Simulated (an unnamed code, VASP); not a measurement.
PtS2 in VASP and in the unnamed code

POSCAR

```
PtS2
1.0
    3.6059312036      0.0000000000      0.0000000000
   -1.8029656018      3.0766778587      0.0000000000
    0.0000000000      0.0000000000      5.1227110550
Pt S
1 2
Direct
    0.0000000000      0.0000000000      0.0000000000
    0.3346053222      0.6692106443      0.2367993083
    0.6653946778      0.3307893557      0.7632006917
```

Contents of INCAR.step1:

```
SYSTEM = PtS2
PREC = Accurate ; ENCUT = 520
EDIFF = 1E-5 ; ISMEAR = 0
SIGMA = 0.01 ; LREAL = .FALSE.
LASPH = .TRUE. ; NELM = 60
ALGO = Normal ; ISIF = 2
LWAVE = .TRUE. ; GGA = PE
NBANDS = 18 ; KPAR = 2
```

INCAR.step2

```
SYSTEM = PtS2
PREC = Accurate ; ENCUT = 520
EDIFF = 1E-7 ; ISMEAR = 0
SIGMA = 0.01 ; LREAL = .FALSE.
LASPH = .TRUE. ; NELM = 60
ALGO = Normal ; ISIF = 2
LWAVE = .FALSE. ; LCHARG = .TRUE.
GGA = PE ; LHFCALC = .TRUE.
HFSCREEN = 0.2079 ; PRECFOCK = Normal
LVHAR = .TRUE. ; ISTART = 1
NBANDS = 18 ; KPAR = 2
```

KPOINTS

```
regular mesh
0
G
  6 6 4
  0 0 0
```

Input for the unnamed code:

```yaml
crystal:
  lattice:
    - [3.6059312036, 0.0, 0.0]
    - [-1.8029656018, 3.0766778587, 0.0]
    - [0.0, 0.0, 5.122711055]
  atoms:
    - { symbol: Pt, position: [0.0, 0.0, 0.0] }
    - { symbol: S, position: [0.3346053222, 0.6692106443, 0.2367993083] }
    - { symbol: S, position: [0.6653946778, 0.3307893557, 0.7632006917] }
kpoints:
  mp_grid: { grid: [6, 6, 4] }
  band_path:
    path:
      - [0.0, 0.0, 0.0]
      - [0.5, 0.0, 0.0]
      - [0.3333333333, 0.3333333333, 0.0]
      - [0.0, 0.0, 0.5]
      - [0.5, 0.0, 0.5]
      - [0.3333333333, 0.3333333333, 0.5]
      - [0.0, 0.25, 0.3333333333]
      - [0.0, 0.169271, 0.184896]
      - [0.283854, -0.002604, -0.294271]
    npoints: 1
hamiltonian:
  xc: hse06
scf:
  occupations: { method: fixed }
  n_extra_bands: 4
output:
  forces: true
  stress: true
  eigenvalues: true
  write_density: true
  write_potential: true
  elf: true
  volumetric_format: npy
```

Change from the starting cell: uniaxial_x strain +1.5%.

Alike in both runs: task single point; functional HSE06; k mesh 6 × 6 × 4; no spin polarisation.

|  | VASP | unnamed code |
| --- | --- | --- |
| version | VASP 6.6.1 | unnamed code |
| potentials or method | VASP PAW PBE potentials, release 64 (Pt, S) | plane waves, PAW |
| plane-wave cutoff (eV) | 520 | 420 |
| occupations | gaussian, width 0.01 eV | fixed |
| valence electrons in the cell | 22 | 30 |

The unnamed code gave:

```
gap on the k mesh at the Fermi level (eV)                     : 1.37
pressure (GPa)                                                : -2.4
traceless stress, the component that is largest in VASP (GPa) : -2.16
rms of the force components (eV/Å)                            : 0.176
```

Which values does VASP return?

gap on the k mesh at the Fermi level (eV): 1.36; pressure (GPa): -2.8; traceless stress, the component that is largest in VASP (GPa): -2.21; rms of the force components (eV/Å): 0.191.

Atom by atom the forces differ by 0.014 eV/Å (rms over components). VASP's potentials hold 22 valence electrons a cell and the unnamed code's 30, so a difference there can come from the potentials and not from the codes. The unnamed code's warnings: stress exchange threshold loose, stress scf threshold loose.

Neither program's run includes spin-orbit coupling.

Cost of the runs:

- unnamed code: 147 s of wall time on 4 threads of an Intel Xeon at 2.5 GHz (Skylake/Cascade Lake), started by `dft run input.yaml --threads 4 --pin off --max-ram 4608MiB --backend cpu --events-out ev --progress --plain --runs-dir out`.

Each run was timed once on a host shared with other jobs, which can slow it. A run may also have computed things that aren't shown. The unnamed code was a development build. These times show the scale of the cost.
